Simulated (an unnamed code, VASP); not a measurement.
**One calculation of CrSeS, two programs**

```xyz
3
Lattice="3.1547 0.0000 0.0000 -1.5773 2.7320 0.0000 0.0000 0.0000 29.8098" Properties=species:S:1:pos:R:3 pbc="T T T"
Cr    0.0000    0.0000    9.0804
S     0.0000    1.8214   10.4584
Se    1.5773    0.9107    7.4612
```

Alike in both runs: task single point; functional PBE; k mesh 6 × 6 × 1; occupations fermi-dirac, width 0.02 eV; no spin polarisation.

```csv
,VASP,unnamed code
version,VASP 6.6.1,unnamed code
potentials or method,"VASP PAW PBE potentials, release 64 (Cr_pv, S, Se)","plane waves, PAW"
plane-wave cutoff (eV),400,420
valence electrons in the cell,24,36
```

|  | VASP | unnamed code | unnamed code less VASP |
| --- | --- | --- | --- |
| rms of the force components (eV/Å) | 0.124 | 0.124 | 0.0000 |

Atom by atom the forces differ by 0.009 eV/Å (rms over components). With one functional, cell and mesh, what is left measures potentials, basis and numerics. VASP's potentials hold 24 valence electrons a cell and the unnamed code's 36, so a difference there can come from the potentials and not from the codes.

The k mesh is coarse, so the values compare programs but aren't converged.

How long it took:

- unnamed code: 1.3 s of wall time on 4 threads of an Arm Neoverse V1, started by `dft run input.yaml --threads 4 --pin off --max-ram 4608MiB --backend cpu --events-out ev --progress --plain --runs-dir out`.

Each run was timed once on a host shared with other jobs, which can slow it. A time includes anything else that the run computed. The unnamed code was a development build. These times show the scale of the cost.
